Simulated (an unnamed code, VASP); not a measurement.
**TaN: VASP beside the unnamed code**

POSCAR

```
TaN
1.0
    2.9380000000      0.0000000000      0.0000000000
   -1.4690000000      2.5443826363      0.0000000000
    0.0000000000      0.0000000000      2.8830000000
Ta N
1 1
Direct
    0.0000000000      0.0000000000      0.5000000000
    0.6666666667      0.3333333333      0.0000000000
```

Contents of INCAR.step1:

```
SYSTEM = TaN
PREC     = Accurate       ! precision mode
ENCUT    = 520            ! plane-wave cutoff, eV
EDIFF    = 1E-5           ! SCF threshold, eV
ISMEAR   = -1             ! smearing method
SIGMA    = 0.05           ! smearing width, eV
LREAL    = .False.        ! projectors in reciprocal space
LASPH    = .True.         ! aspherical terms in the spheres
NELM     = 100            ! most SCF steps
ALGO     = Normal         ! electronic algorithm
ISIF     = 2              ! what is computed and relaxed
LWAVE    = .True.         ! write WAVECAR
LCHARG   = .False.        ! write CHGCAR
GGA      = PE             ! functional
NBANDS   = 15             ! bands
```

The input INCAR.step2:

```
SYSTEM = TaN
PREC     = Accurate       ! precision mode
ENCUT    = 520            ! plane-wave cutoff, eV
EDIFF    = 1E-6           ! SCF threshold, eV
ISMEAR   = -1             ! smearing method
SIGMA    = 0.05           ! smearing width, eV
LREAL    = .False.        ! projectors in reciprocal space
LASPH    = .True.         ! aspherical terms in the spheres
NELM     = 100            ! most SCF steps
ALGO     = Normal         ! electronic algorithm
ISIF     = 2              ! what is computed and relaxed
LWAVE    = .False.        ! write WAVECAR
LCHARG   = .False.        ! write CHGCAR
GGA      = PE             ! functional
LHFCALC  = .True.         ! exact exchange
HFSCREEN = 0.2079         ! screening, 1/A
PRECFOCK = Normal       
ISTART   = 1            
NBANDS   = 15             ! bands
```

The input KPOINTS:

```
Automatic mesh
0
Gamma
  5 5 5
  0 0 0
```

input

```
crystal:
  lattice:
    - [2.938, 0.0, 0.0]
    - [-1.469, 2.5443826363, 0.0]
    - [0.0, 0.0, 2.883]
  atoms:
    - { symbol: Ta, position: [0.0, 0.0, 0.5] }
    - { symbol: "N", position: [0.6666666667, 0.3333333333, 0.0] }
hamiltonian:
  xc: hse06
  pseudopotentials: { kind: paw }
kpoints:
  mp_grid: { grid: [5, 5, 5] }
  band_path:
    path:
      - [[0.0, 0.0, 0.0], [0.5, 0.0, 0.0], [0.3333333333, 0.3333333333, 0.0], [0.0, 0.0, 0.0], [0.0, 0.0, 0.5], [0.5, 0.0, 0.5], [0.3333333333, 0.3333333333, 0.5], [0.0, 0.0, 0.5]]
      - [[0.5, 0.0, 0.5], [0.5, 0.0, 0.0]]
      - [[0.3333333333, 0.3333333333, 0.0], [0.3333333333, 0.3333333333, 0.5]]
    npoints: 4
scf:
  occupations: { method: fermi_dirac, width: 0.05 }
  n_extra_bands: 6
output:
  forces: true
  stress: true
  eigenvalues: true
  fatbands: false
```

Alike in both runs: functional HSE06; k mesh 5 × 5 × 5; occupations fermi-dirac, width 0.05 eV; no spin polarisation.

```csv
,VASP,unnamed code
version,VASP 6.6.1,unnamed code
potentials or method,"VASP PAW PBE potentials, release 64 (Ta_pv, N)",unnamed-code PAW
plane-wave cutoff (eV),520,420
valence electrons in the cell,16,18
task,single point,band structure
```

The unnamed code gave:

| Property | Result |
| --- | --- |
| gap on the k mesh at the Fermi level (eV) | none |
| pressure (GPa) | -3.7 |
| traceless stress, the component that is largest in VASP (GPa) | -0.58 |

Which values does VASP return?

gap on the k mesh at the Fermi level (eV): none; pressure (GPa): -4.3; traceless stress, the component that is largest in VASP (GPa): -0.57.

A gap of «none» marks a metal or a gap that the smearing closes. With one functional, cell and mesh, what is left measures potentials, basis and numerics. VASP's potentials hold 16 valence electrons a cell and the unnamed code's 18, so a difference there can come from the potentials and not from the codes.

The k mesh is coarse, so the values compare programs but aren't converged. Spin-orbit coupling is off throughout.

Run times:

|  | VASP | unnamed code |
| --- | --- | --- |
| wall time | not given | 26 s |
| run on | 1 core | 2 threads |
| processor | Intel Xeon 8259CL | AMD EPYC 7R13 (Zen 3) |
| GPUs | none | 1 NVIDIA H100 GPU |
| launch command | `mpirun -np 1 vasp_std > vasp.out` | not recorded |

Each run was timed once on a shared host, so it is rough. A time includes anything else that the run computed. The unnamed code was a development build.
